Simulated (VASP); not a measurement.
ZrO2:

```
Zr O
1.0
     3.60103    0.00000    0.00000
     0.00000    3.60103    0.00000
     0.00000    0.00000    5.43625
Zr O
2 4
Direct
  0.00000 0.00000 0.00000
  0.50000 0.50000 0.50000
  0.00000 0.50000 0.31498
  0.00000 0.50000 0.81498
  0.50000 0.00000 0.68502
  0.50000 0.00000 0.18502
```

This cell differs from its parent crystal: uniaxial z strain +4.0%.

Base run:

```yaml
Program: VASP 6.6.1
Functional: r2SCAN
Potentials_or_basis: VASP PAW PBE potentials, release 64 (Zr_sv, O)
Cutoff: 660 eV
k_mesh: 8 × 8 × 6
Occupations: gaussian, width 0.01 eV
Spin: no spin polarisation
```

Its results: band gap on the k mesh 4.70 eV (least direct gap 4.75 eV); pressure -4.4 GPa; largest force 0.026 eV/Å.

**Question.** The run is repeated on the same cell with these changes: functional from r2SCAN to HSE06; cutoff from 660 eV to 520 eV; k mesh from 8 × 8 × 6 to 4 × 4 × 4. What comes out?

**Answer.** Band gap on the k mesh 5.79 eV (least direct gap 5.84 eV); pressure -6.4 GPa; largest force 0.048 eV/Å.

Several settings changed at once.

Caveats: some runs use coarse meshes; the PAW data sets were made with another functional, which shifts forces and pressure a little; the stress differs along the axes, from -9 to -2 GPa (at least some runs).

A k mesh can miss the band edges.

Wall time of the runs with 6 atoms in the input: r2SCAN single point, 12 min on one MPI rank of virtual AMD Turin; HSE06 single point, 1.7 h on 4 MPI ranks of AMD EPYC 7571. Launch command of the longer: `mpirun -np 4 vasp_std > vasp.out`. Each time covers all that its run computed. The hosts were shared with other jobs, which can slow a run.
